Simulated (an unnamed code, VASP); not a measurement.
**NbP: VASP beside the unnamed code**

```
Nb P
1.0
     3.28313    0.00000    0.00000
    -1.64156    2.87199    0.00000
     0.00000    0.00000    6.71640
Nb P
2 2
Direct
  0.00000 0.00000 0.00000
  0.00000 0.00000 0.50000
  0.33333 0.66667 0.25000
  0.66667 0.33333 0.75000
```

Change from the starting cell: strain e1 = -0.01, atoms carried along.

Alike in both runs: task single point; functional PBE; k mesh 10 × 10 × 8; occupations gaussian, width 0.05 eV; no spin polarisation.

|  | VASP | unnamed code |
| --- | --- | --- |
| version | VASP 6.6.1 | unnamed code |
| potentials or method | VASP PAW PBE potentials, release 64 (Nb_sv, P) | scalar-relativistic, plane waves, PAW |
| plane-wave cutoff (eV) | 500 | 420 |
| valence electrons in the cell | 36 | 36 |

The unnamed code gave:

| Property | Result |
| --- | --- |
| gap on the k mesh at the Fermi level (eV) | none |
| pressure (GPa) | 1.8 |
| traceless stress, the component that is largest in VASP (GPa) | 0.56 |
| rms of the force components (eV/Å) | 0.026 |

Problem. Which values does VASP return?

Solution. gap on the k mesh at the Fermi level (eV): none; pressure (GPa): 1.3; traceless stress, the component that is largest in VASP (GPa): 0.59; rms of the force components (eV/Å): 0.026.

Atom by atom the forces differ by 0.000 eV/Å (rms over components). A gap of «none» marks a metal or a gap that the smearing closes.

How long it took:

- unnamed code: 4.3 s of wall time on 2 threads of an Arm Neoverse V2, started by `dft run input.yaml --threads 2 --pin off --max-ram 2662MiB --backend cpu --events-out ev --progress --plain --runs-dir out`.

Each run was timed once on a host shared with other jobs, which can slow it. A time includes anything else that the run computed. The unnamed code was a development build. These times show the scale of the cost.
